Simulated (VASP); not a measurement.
# SnH in VASP: further runs

The runs below take SnH through single point, with PBE.

Program: VASP 6.6.1. These are calculated values, not measurements. Logs are shortened: lines on timing, memory, paths and dates and some standing lists are left out, and cuts for length are marked.

## Step 1: The cell of the first run

It takes space group Pm-3m (No. 221, cubic). Conventional cell: a = 3.135 Å, b = 3.135 Å, c = 3.135 Å, α = 90.00°, β = 90.00°, γ = 90.00°. Within 3.6 Å of Sn (site symmetry m-3m) lie 8 H at 2.72 Å and 6 Sn at 3.14 Å. Within 3.6 Å of H (site symmetry m-3m) lie 8 Sn at 2.72 Å and 6 H at 3.14 Å.

The cell was generated, and may not be a known phase.

## Step 2: Single point, PBE

INCAR reads:

```
SYSTEM = SnH
PREC = Accurate
ENCUT = 500
EDIFF = 1E-6
ISMEAR = 0
SIGMA = 0.2
LREAL = .FALSE.
LASPH = .TRUE.
NELM = 120
ALGO = Normal
ISIF = 2
LWAVE = .FALSE.
LCHARG = .FALSE.
GGA = PE
NBANDS = 14
GGA_COMPAT = .FALSE.
```

KPOINTS reads:

```
regular mesh
0
G
  6 6 6
  0 0 0
```

POSCAR reads:

```
SnH
1.0
    3.1351106800      0.0000000000      0.0000000000
    0.0000000000      3.1351106800      0.0000000000
    0.0000000000      0.0000000000      3.1351106800
Sn H
1 1
Direct
    0.0000000000      0.0000000000      0.0000000000
    0.5000000000      0.5000000000      0.5000000000
```

Potentials or basis: VASP PAW PBE potentials, release 64 (Sn_d, H).

Run with:

```sh
$ cat potpaw_PBE.64/Sn_d/POTCAR potpaw_PBE.64/H/POTCAR > POTCAR
$ mpirun -np 1 vasp_std > vasp.out
```

OUTCAR:

```text
SYSTEM = SnH
   PREC = Accurate
   ENCUT = 500
   EDIFF = 1E-6
   ISMEAR = 0
   LREAL = .FALSE.
   LASPH = .TRUE.
   NELM = 120
   ISIF = 2
   GGA = PE

 ion  position               nearest neighbor table
   1  0.000  0.000  0.000-
   2  0.500  0.500  0.500-

  LATTYP: Found a simple cubic cell.
 ALAT       =     3.1351106800

  Lattice vectors:

 A1 = (   3.1351106800,   0.0000000000,   0.0000000000)
 A2 = (   0.0000000000,   3.1351106800,   0.0000000000)
 A3 = (   0.0000000000,   0.0000000000,   3.1351106800)

Analysis of symmetry for initial positions (statically):
=====================================================================
 Subroutine PRICEL returns:
 Original cell was already a primitive cell.

 Routine SETGRP: Setting up the symmetry group for a
 simple cubic supercell.

 Subroutine GETGRP returns: Found 48 space group operations
 (whereof 48 operations were pure point group operations)
 out of a pool of 48 trial point group operations.

The static configuration has the point symmetry O_h .

Analysis of symmetry for dynamics (positions and initial velocities):
=====================================================================
 Subroutine PRICEL returns:
 Original cell was already a primitive cell.

 Routine SETGRP: Setting up the symmetry group for a
 simple cubic supercell.

 Subroutine GETGRP returns: Found 48 space group operations
 (whereof 48 operations were pure point group operations)
 out of a pool of 48 trial point group operations.

The dynamic configuration has the point symmetry O_h .

 Subroutine INISYM returns: Found 48 space group operations
 (whereof 48 operations are pure point group operations),
 and found     1 'primitive' translations

----------------------------------------------------------------------------------------

                                     Primitive cell

  volume of cell :      30.8147

  direct lattice vectors                    reciprocal lattice vectors
     3.135110680  0.000000000  0.000000000     0.318968005  0.000000000  0.000000000
     0.000000000  3.135110680  0.000000000     0.000000000  0.318968005  0.000000000
     0.000000000  0.000000000  3.135110680     0.000000000  0.000000000  0.318968005

  length of vectors
     3.135110680  3.135110680  3.135110680     0.318968005  0.318968005  0.318968005

  position of ions in fractional coordinates (direct lattice)
     0.000000000  0.000000000  0.000000000
     0.500000000  0.500000000  0.500000000

  ion indices of the primitive-cell ions
   primitive index   ion index
                 1           1
                 2           2

----------------------------------------------------------------------------------------

 KPOINTS: regular mesh

Automatic generation of k-mesh.
 Grid dimensions read from file:
 generate k-points for:    6    6    6

 Generating k-lattice:

  Cartesian coordinates                     Fractional coordinates (reciprocal lattice)
     0.053161334  0.000000000  0.000000000     0.166666667  0.000000000  0.000000000
     0.000000000  0.053161334  0.000000000     0.000000000  0.166666667  0.000000000
     0.000000000  0.000000000  0.053161334     0.000000000  0.000000000  0.166666667

  Length of vectors
     0.053161334  0.053161334  0.053161334

  Shift w.r.t. Gamma in fractional coordinates (k-lattice)
     0.000000000  0.000000000  0.000000000

 Subroutine IBZKPT returns following result:
 ===========================================

 Found     20 irreducible k-points:

 Following reciprocal coordinates:
            Coordinates               Weight
  0.000000  0.000000  0.000000      1.000000
  0.166667  0.000000  0.000000      6.000000
  0.333333  0.000000  0.000000      6.000000
  0.500000  0.000000  0.000000      3.000000
  0.166667  0.166667  0.000000     12.000000
  0.333333  0.166667  0.000000     24.000000
[... 12 lines left out ...]
  0.500000  0.500000  0.333333      6.000000
  0.500000  0.500000  0.500000      1.000000
   k-points           NKPTS =     20   k-points in BZ     NKDIM =     20   number of bands    NBANDS=     14
   number of dos      NEDOS =    301   number of ions     NIONS =      2
   total plane-waves  NPLWV =  13824
   dimension x,y,z NGX =    24 NGY =   24 NGZ =   24
   dimension x,y,z NGXF=    48 NGYF=   48 NGZF=   48
   ions per type =               1   1
   NGX,Y,Z   is equivalent  to a cutoff of  12.73, 12.73, 12.73 a.u.
   NGXF,Y,Z  is equivalent  to a cutoff of  25.45, 25.45, 25.45 a.u.
 SYSTEM =  SnH
   PREC   = accura    normal or accurate (medium, high low for compatibility)
   ISTART =      0    job   : 0-new  1-cont  2-samecut
   ICHARG =      2    charge: 1-file 2-atom 10-const
   ISPIN  =      1    spin polarized calculation?
   LNONCOLLINEAR =      F non collinear calculations
   LSORBIT =      F    spin-orbit coupling
   LASPH  =      T    aspherical Exc in radial PAW
   ENCUT  =  500.0 eV  36.75 Ry    6.06 a.u.   5.72  5.72  5.72*2*pi/ulx,y,z
   NELM   =    120;   NELMIN=  2; NELMDL= -5     # of ELM steps
   EDIFF  = 0.1E-05   stopping-criterion for ELM
   LREAL  =      F    real-space projection
   EDIFFG = 0.1E-04   stopping-criterion for IOM
   NSW    =      0    number of steps for IOM
   IBRION =     -1    ionic relax: 0-MD 1-quasi-New 2-CG
   NFREE  =      0    steps in history (QN), initial steepest desc. (CG)
   ISIF   =      2    stress and relaxation
   ISYM   =      2    0-nonsym 1-usesym 2-fastsym
   POTIM  = 0.5000    time-step for ionic-motion
   TEBEG  =    0.0;   TEEND  =   0.0 temperature during run
   PSTRESS=    0.0 pullay stress
   NELECT =      15.0000    total number of electrons
   NUPDOWN=      -1.0000    fix difference up-down
   EMIN   =  10.00;   EMAX   =-10.00  energy-range for DOS
   EFERMI =   0.00;   METHOD = LEGACY
   ISMEAR =     0;   SIGMA  =   0.20  broadening in eV -4-tet -1-fermi 0-gaus
   EFERMI_NEDOS =   21; number of points for ismear=-14 and -15
   IALGO  =     38    algorithm
   IMIX   =      4    mixing-type and parameters
     AMIX     =   0.40;   BMIX     =  1.00
     AMIX_MAG =   1.60;   BMIX_MAG =  1.00
  volume/ion in A,a.u.               =      15.41       103.97
  Fermi-wavevector in a.u.,A,eV,Ry     =   1.287812  2.433611 22.564705  1.658459
  Thomas-Fermi vector in A             =   2.419803
   LORBIT       =      0    0 simple, 1 ext, 2 COOP (PROOUT), +10 PAW based schemes
   GGA     = PE    functional components
   LHFCALC =     F    Hartree Fock is set to
   AEXX    =    0.0000 exact exchange contribution
   IVDW    =     0    specifies the selected vdW correction
   LEPSILON=     F    determine dielectric tensor
   LRPA    =     F    only Hartree local field effects (RPA)
 non-spin polarized calculation
 Gauss-broadening in eV      SIGMA  =   0.20
  energy-cutoff  :      500.00
  volume of cell :       30.81
 maximum number of plane-waves:       804
 NGX is ok and might be reduce to    24

 number of electron      14.9999986 magnetization

 Free energy of the ion-electron system (eV)
  ---------------------------------------------------
  ext. energy  EPLUGINS =         0.00000000
  ---------------------------------------------------
  free energy    TOTEN  =        -5.91651885 eV

  energy without entropy =       -5.87888922  energy(sigma->0) =       -5.89770404

 E-fermi :   7.1263     XC(G=0): -10.3553

 val. band max:        7.0909674471   @ k =   0.5000   0.3333   0.3333
 cond. band min:       7.1464050196   @ k =   0.3333   0.3333   0.3333
 fundamental gap:      0.0554375725
 Fermi energy:         7.1263091630

 k-point     1 :       0.0000    0.0000    0.0000
  band No.  band energies     occupation
      1     -14.6768      2.00000
      2     -14.6768      2.00000
      3     -14.3512      2.00000
      4     -14.3512      2.00000
      5     -14.3512      2.00000
      6      -4.2067      2.00000
      7       8.3882      0.00000
      8      11.5308      0.00000
      9      11.5308      0.00000
     10      11.5308      0.00000
     11      15.0706      0.00000
     12      15.0706      0.00000
     13      26.3696      0.00000
     14      26.3696      0.00000

 k-point     2 :       0.1667    0.0000    0.0000
  band No.  band energies     occupation
      1     -14.6731      2.00000
      2     -14.6133      2.00000
      3     -14.3719      2.00000
      4     -14.3719      2.00000
      5     -14.3494      2.00000
      6      -3.7692      2.00000
      7       6.5072      1.99999
      8      10.7303      0.00000
      9      11.9835      0.00000
     10      11.9835      0.00000
     11      15.4007      0.00000
     12      18.3377      0.00000
     13      23.7330      0.00000
     14      23.7815      0.00000

 k-point     3 :       0.3333    0.0000    0.0000
  band No.  band energies     occupation
      1     -14.6655      2.00000
      2     -14.4859      2.00000
      3     -14.4132      2.00000
      4     -14.4132      2.00000
      5     -14.3460      2.00000
      6      -2.4632      2.00000
      7       3.0523      2.00000
      8      10.8626      0.00000
      9      13.1847      0.00000
     10      13.1847      0.00000
     11      16.4004      0.00000
     12      20.1090      0.00000
     13      20.3885      0.00000
     14      20.3885      0.00000

 k-point     4 :       0.5000    0.0000    0.0000
  band No.  band energies     occupation
      1     -14.6618      2.00000
      2     -14.4336      2.00000
      3     -14.4336      2.00000
      4     -14.4221      2.00000
      5     -14.3443      2.00000
      6      -0.8332      2.00000
      7       0.6061      2.00000
      8      11.0566      0.00000
      9      14.1469      0.00000
     10      14.1469      0.00000
     11      17.8913      0.00000
     12      18.3561      0.00000
     13      18.6789      0.00000
     14      18.6789      0.00000

 k-point     5 :       0.1667    0.1667    0.0000
  band No.  band energies     occupation
      1     -14.6403      2.00000
      2     -14.5780      2.00000
      3     -14.3950      2.00000
      4     -14.3707      2.00000
      5     -14.3693      2.00000
      6      -3.3320      2.00000
      7       6.2506      2.00000
      8       8.4433      0.00000
      9      12.3005      0.00000
     10      12.4371      0.00000
     11      17.3468      0.00000
[... 208 lines left out ...]
 k-point    18 :       0.5000    0.3333    0.3333
  band No.  band energies     occupation
      1     -14.5106      2.00000
      2     -14.5058      2.00000
      3     -14.4791      2.00000
      4     -14.3604      2.00000
      5     -14.2919      2.00000
      6       2.4821      2.00000
      7       3.8927      2.00000
      8       7.0910      1.19734
      9       8.0314      0.00000
     10       9.0633      0.00000
     11      12.5333      0.00000
     12      15.2000      0.00000
     13      15.6108      0.00000
     14      27.1763      0.00000

 k-point    19 :       0.5000    0.5000    0.3333
  band No.  band energies     occupation
      1     -14.5352      2.00000
      2     -14.5037      2.00000
      3     -14.5037      2.00000
      4     -14.3251      2.00000
      5     -14.2539      2.00000
      6       3.8696      2.00000
      7       5.1507      2.00000
      8       6.1120      2.00000
      9       6.1120      2.00000
     10       9.6277      0.00000
     11      12.9617      0.00000
     12      13.4113      0.00000
     13      13.4113      0.00000
     14      28.3204      0.00000

 k-point    20 :       0.5000    0.5000    0.5000
  band No.  band energies     occupation
      1     -14.5300      2.00000
      2     -14.5300      2.00000
      3     -14.5300      2.00000
      4     -14.2526      2.00000
      5     -14.2526      2.00000
      6       5.5339      2.00000
      7       5.5610      2.00000
      8       6.9604      1.75917
      9       6.9604      1.75917
     10       6.9604      1.75917
     11      11.8056      0.00000
     12      11.8056      0.00000
     13      11.8056      0.00000
     14      29.6949      0.00000

------------------------ aborting loop because EDIFF is reached ----------------------------------------

  FORCE on cell =-STRESS in cart. coord.  units (eV):
  Direction    XX          YY          ZZ          XY          YZ          ZX
  --------------------------------------------------------------------------------------
  -------------------------------------------------------------------------------------
  Total        0.0733111      0.0733111      0.0733111      0.0000000      0.0000000     -0.0000000
  in kB        3.8117264      3.8117264      3.8117264      0.0000000      0.0000000     -0.0000000
  external PRESSURE =       3.8117264 kB  Pullay stress =       0.0000000 kB

 VOLUME and BASIS-vectors are now :
 -----------------------------------------------------------------------------
  energy-cutoff  :      500.00
  volume of cell :       30.81
      direct lattice vectors                 reciprocal lattice vectors
     3.135110680  0.000000000  0.000000000     0.318968005  0.000000000  0.000000000
     0.000000000  3.135110680  0.000000000     0.000000000  0.318968005  0.000000000
     0.000000000  0.000000000  3.135110680     0.000000000  0.000000000  0.318968005

 POSITION                                       TOTAL-FORCE (eV/Angst)
 -----------------------------------------------------------------------------------
      0.00000      0.00000      0.00000         0.000000      0.000000      0.000000
      1.56756      1.56756      1.56756         0.000000      0.000000      0.000000
 -----------------------------------------------------------------------------------
    total drift:                                0.000000      0.000000      0.000000

  FREE ENERGIE OF THE ION-ELECTRON SYSTEM (eV)
  ---------------------------------------------------
  free  energy   TOTEN  =        -5.9165188530 eV

  energy  without entropy=       -5.8788892185  energy(sigma->0) =       -5.89770404
```

It took 6.5 s on 1 thread of Intel Xeon 8481C, shared host; peak memory 0.14 GiB.

What came out:

```
Free energy            : -5.9165 eV
Pressure               : 0.4 GPa
Band gap on the k mesh : zero (an odd number of electrons rules out a gap without spin polarisation)
```

Levels at points of the mesh, in eV from the Fermi level:
```
           k point  band 4  band 5  band 6  band 7  band 8  band 9  band 10  band 11
(0.00, 0.00, 0.00)  -21.48  -21.48  -11.33    1.26    4.40    4.40     4.40     7.94
(0.50, 0.00, 0.00)  -21.55  -21.47   -7.96   -6.52    3.93    7.02     7.02    10.76
(0.50, 0.50, 0.00)  -21.55  -21.38   -4.94   -2.85   -2.54   -2.54     9.57    11.34
(0.50, 0.50, 0.50)  -21.38  -21.38   -1.59   -1.57   -0.17   -0.17    -0.17     4.68
```

Caveat: spin-orbit coupling is left out, which moves the levels of the heavy elements; an odd number of electrons without spin polarisation forces a metal; a magnetic or distorted state may lie lower.

## Step 3: Single point, PBE

This run uses another cell than the first one, of 15.21 Å³/atom.

INCAR is that of step 2.

KPOINTS reads:

```
Automatic mesh
0
G
  7 7 6
  0 0 0
```

POSCAR reads:

```
SnH
1.0
    3.1097167484      0.0000000000      0.0000000000
    0.0000000000      3.1097167484      0.0000000000
    0.0000000000      0.0000000000      3.1465807826
Sn H
1 1
Direct
    0.0000000000      0.0000000000      0.0000000000
    0.5000000000      0.5000000000      0.5000000000
```

Potentials or basis: VASP PAW PBE potentials, release 64 (Sn_d, H).

Run with:

```sh
$ cat potpaw_PBE.64/Sn_d/POTCAR potpaw_PBE.64/H/POTCAR > POTCAR
$ mpirun -np 1 vasp_std > vasp.out
```

Wall time 13 s (1 thread of Intel Xeon 8481C, shared host); peak memory 0.14 GiB.

The run converged. Its results:

| Property | Result |
| --- | --- |
| Free energy | -5.9752 eV |
| Pressure | 0.3 GPa |
| Band gap on the k mesh | zero (an odd number of electrons rules out a gap without spin polarisation) |

Levels at points of the mesh, in eV from the Fermi level:
```csv
k point,band 3,band 4,band 5,band 6,band 7,band 8,band 9,band 10,band 11,band 12
"(0.00, 0.00, 0.00)",-21.32,-21.32,-21.31,-11.27,1.46,4.38,4.72,4.72,8.06,8.25
"(0.00, 0.00, 0.50)",-21.40,-21.40,-21.31,-7.93,-6.46,4.24,7.31,7.31,11.03,11.48
```

Caveat: spin-orbit coupling is left out, which moves the levels of the heavy elements; an odd number of electrons without spin polarisation forces a metal; a magnetic or distorted state may lie lower.

(Continued in part 2 of 2.)

The gap in the log of VASP goes by the Fermi energy; the results here count the filled bands.